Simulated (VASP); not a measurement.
Zn, 2 atoms in the cell. Symmetry: I4_1/amd, No. 141, tetragonal system. The conventional cell has a = 4.156 Å, b = 4.156 Å, c = 5.701 Å, α = 90.00°, β = 90.00°, γ = 90.00°. Zn (site symmetry -4m2) has 4 Zn at 2.52 Å within 3.3 Å.  This cell differs from its parent crystal: z stretched by -2 % at fixed volume.

- Program: VASP 6.6.1
- Task: single point
- Functional: PBE
- Potentials or basis: VASP PAW PBE potentials, release 64 (Zn)
- Cutoff: 520 eV
- k mesh: 11 × 11 × 11
- Occupations: fermi-dirac, width 0.05 eV
- Spin: no spin polarisation
- Dipole correction: no
- Further INCAR settings: ALGO = Normal; EDIFF = 1e-07; NBANDS = 19

Potentials or basis: VASP PAW PBE potentials, release 64 (Zn).

Run with:

```console
$ cat potpaw_PBE.64/Zn/POTCAR > POTCAR
$ mpirun -np 1 vasp_std > vasp.out
```

Hardware: 1 thread of Intel Xeon 6975P-C (shared host).

Question: Estimate the wall time of this run.

Answer: Run time: 74 s on 1 thread of Intel Xeon 6975P-C, on a shared host, peak memory 0.23 GiB. Counts: scf iterations 13, k points 126.
